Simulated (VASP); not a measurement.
# Os (P6_3/mmc) in VASP: notebook, part 2 of 2

VASP 6.6.1. Earlier steps stand in the parts before.

## (3) Single point, LDA

Input file INCAR:

```
ALGO = Normal
EDIFF = 1E-6
ENCUT = 600
GGA = CA
GGA_COMPAT = F
ISIF = 2
ISMEAR = -1
LASPH = T
LCHARG = T
LELF = T
LREAL = F
LVHAR = T
LWAVE = F
NBANDS = 15
NELM = 120
PREC = Accurate
SIGMA = 0.05
```

Input file KPOINTS:

```
k-points
0
Gamma
  18 18 10
```

Input file POSCAR:

```
Os
1.0
    2.3895356003      0.0000000000      0.0000000000
   -1.1947678002      2.0693985331      0.0000000000
    0.0000000000      0.0000000000      3.8325513336
Os
2
Direct
    0.3333333333      0.6666666667      0.2500000000
    0.6666666667      0.3333333333      0.7500000000
```

Potentials or basis: VASP PAW LDA potentials, release 64 (Os).

Launch:

```sh
$ cat potpaw_LDA.64/Os/POTCAR > POTCAR
$ mpirun -np 1 vasp_std > vasp.out
```

OUTCAR:

```text
EDIFF = 1E-6
   ENCUT = 600
   GGA = CA
   ISIF = 2
   ISMEAR = -1
   LASPH = T
   LREAL = F
   NELM = 120
   PREC = Accurate

 ion  position               nearest neighbor table
   1  0.333  0.667  0.250-   2 2.36   2 2.36   2 2.36   2 2.36   2 2.36   2 2.36   2 3.36   2 3.36
                             2 3.36   2 3.36   2 3.36   2 3.36
   2  0.667  0.333  0.750-   1 2.36   1 2.36   1 2.36   1 2.36   1 2.36   1 2.36   1 3.36   1 3.36
                             1 3.36   1 3.36   1 3.36   1 3.36

  LATTYP: Found a hexagonal cell.
 ALAT       =     2.3895356003
 C/A-ratio  =     1.6038896148

  Lattice vectors:

 A1 = (   2.3895356003,   0.0000000000,   0.0000000000)
 A2 = (  -1.1947678002,   2.0693985331,   0.0000000000)
 A3 = (   0.0000000000,   0.0000000000,   3.8325513336)

Analysis of symmetry for initial positions (statically):
=====================================================================
 Subroutine PRICEL returns:
 Original cell was already a primitive cell.

 Routine SETGRP: Setting up the symmetry group for a
 hexagonal supercell.

 Subroutine GETGRP returns: Found 24 space group operations
 (whereof 12 operations were pure point group operations)
 out of a pool of 24 trial point group operations.

The static configuration has the point symmetry D_3d.
 The point group associated with its full space group is D_6h.

Analysis of symmetry for dynamics (positions and initial velocities):
=====================================================================
 Subroutine PRICEL returns:
 Original cell was already a primitive cell.

 Routine SETGRP: Setting up the symmetry group for a
 hexagonal supercell.

 Subroutine GETGRP returns: Found 24 space group operations
 (whereof 12 operations were pure point group operations)
 out of a pool of 24 trial point group operations.

The dynamic configuration has the point symmetry D_3d.
 The point group associated with its full space group is D_6h.

 Subroutine INISYM returns: Found 24 space group operations
 (whereof 12 operations are pure point group operations),
 and found     1 'primitive' translations

[... 119 lines left out ...]
   GGA     = CA    functional components
   LHFCALC =     F    Hartree Fock is set to
   AEXX    =    0.0000 exact exchange contribution
   IVDW    =     0    specifies the selected vdW correction
   LEPSILON=     F    determine dielectric tensor
   LRPA    =     F    only Hartree local field effects (RPA)
 non-spin polarized calculation
  energy-cutoff  :      600.00
  volume of cell :       18.95
 maximum number of plane-waves:       656
 NGX is ok and might be reduce to    20

 number of electron      16.0000000 magnetization

 Free energy of the ion-electron system (eV)
  ---------------------------------------------------
  ext. energy  EPLUGINS =         0.00000000
  ---------------------------------------------------
  free energy    TOTEN  =       -17.75224001 eV

  energy without entropy =      -17.74595702  energy(sigma->0) =      -17.74909851

 E-fermi :  16.6279     XC(G=0): -16.4570

 val. band max:       16.6110544241   @ k =   0.3333   0.1111   0.3000
 cond. band min:      16.6290991777   @ k =   0.3889   0.1111   0.4000
 fundamental gap:      0.0180447536
 Fermi energy:        16.6278629751

 k-point     1 :       0.0000    0.0000    0.0000
  band No.  band energies     occupation
      1       2.1712      2.00000
      2       4.2980      2.00000
      3      11.0940      2.00000
      4      11.0940      2.00000
      5      11.2875      2.00000
      6      12.5991      2.00000
      7      12.5991      2.00000
      8      14.0265      2.00000
      9      14.0265      2.00000
     10      17.5014      0.00000
     11      19.4082      0.00000
     12      19.4082      0.00000
     13      29.9674      0.00000
     14      30.3285      0.00000
[... 401 lines left out ...]
      2       5.7013      2.00000
      3       6.6253      2.00000
      4      10.3677      2.00000
      5      12.1714      2.00000
      6      12.4083      2.00000
      7      13.4316      2.00000
      8      19.4689      0.00000
      9      20.3459      0.00000
     10      21.0631      0.00000
     11      24.0017      0.00000
     12      28.4382      0.00000
     13      30.4256      0.00000
     14      30.8491      0.00000
     15      31.4503      0.00000

 [... further k-points ...]
[... 5 lines left out ...]
  --------------------------------------------------------------------------------------
  -------------------------------------------------------------------------------------
  Total       47.4192266     47.4192266     47.3193417     -0.0000000      0.0000000      0.0000000
  in kB     4008.8464908   4008.8464907   4000.4021692     -0.0000001      0.0000000      0.0000000
  external PRESSURE =    4006.0317169 kB  Pullay stress =       0.0000000 kB

 VOLUME and BASIS-vectors are now :
 -----------------------------------------------------------------------------
  energy-cutoff  :      600.00
  volume of cell :       18.95
      direct lattice vectors                 reciprocal lattice vectors
     2.389535600  0.000000000  0.000000000     0.418491359  0.241616099  0.000000000
    -1.194767800  2.069398533  0.000000000     0.000000000  0.483232197  0.000000000
     0.000000000  0.000000000  3.832551334     0.000000000  0.000000000  0.260922793

 POSITION                                       TOTAL-FORCE (eV/Angst)
 -----------------------------------------------------------------------------------
     -0.00000      1.37960      0.95814        -0.000000      0.000000      0.000000
      1.19477      0.68980      2.87441         0.000000     -0.000000      0.000000
 -----------------------------------------------------------------------------------
    total drift:                                0.000000     -0.000000     -0.000000

  FREE ENERGIE OF THE ION-ELECTRON SYSTEM (eV)
  ---------------------------------------------------
  free  energy   TOTEN  =       -17.7522400087 eV

  energy  without entropy=      -17.7459570171  energy(sigma->0) =      -17.74909851
```

OSZICAR:

```text
N       E                     dE             d eps       ncg     rms          rms(c)
DAV:   1     0.148045537771E+03    0.14805E+03   -0.86634E+03  6668   0.122E+03
DAV:   2    -0.148400142469E+02   -0.16289E+03   -0.14349E+03  6667   0.390E+02
DAV:   3    -0.194087619220E+02   -0.45687E+01   -0.45138E+01  9215   0.640E+01
DAV:   4    -0.194284211174E+02   -0.19659E-01   -0.19656E-01  7304   0.401E+00
DAV:   5    -0.194284985430E+02   -0.77426E-04   -0.77423E-04  9202   0.246E-01    0.694E+01
DAV:   6    -0.183146165177E+02    0.11139E+01   -0.13140E-01  6940   0.304E+00    0.407E+01
DAV:   7    -0.177513974098E+02    0.56322E+00   -0.25261E-01  7089   0.414E+00    0.768E-01
DAV:   8    -0.177522497269E+02   -0.85232E-03   -0.98316E-03  8837   0.900E-01    0.142E-01
DAV:   9    -0.177522956158E+02   -0.45889E-04   -0.50566E-04  8312   0.173E-01    0.118E-01
DAV:  10    -0.177522402626E+02    0.55353E-04   -0.21672E-05  8417   0.508E-02    0.483E-02
DAV:  11    -0.177522400087E+02    0.25387E-06   -0.71900E-07  6060   0.115E-02
   1 F= -.17752240E+02 E0= -.17749099E+02  d E =-.628299E-02
```

stdout:

```text
POSCAR found type information on POSCAR Os
 POSCAR found :  1 types and       2 ions
 scaLAPACK will be used
 LDA part: xc-table for (Slater(with rela. corr.)+CA(PZ))
 , standard interpolation
 POSCAR, INCAR and KPOINTS ok, starting setup
 FFT: planning ... GRIDC
 FFT: planning ... GRID_SOFT
 FFT: planning ... GRID
 WAVECAR not read
 entering main loop
```

It took 46 s on 1 thread of Intel Xeon 8481C, shared host; peak memory 0.18 GiB.

What came out:

```yaml
Free_energy: -17.7522 eV
Pressure: 400.6 GPa
Band_gap_on_the_k_mesh: zero (bands 8 and 9 overlap by 7.38 eV)
```

Stress tensor (GPa, compression positive):
```
400.88   0.00   0.00
  0.00 400.88   0.00
  0.00   0.00 400.04
```

Caveat: the cell stands under pressure; spin-orbit coupling is left out, which moves the levels of the heavy elements.
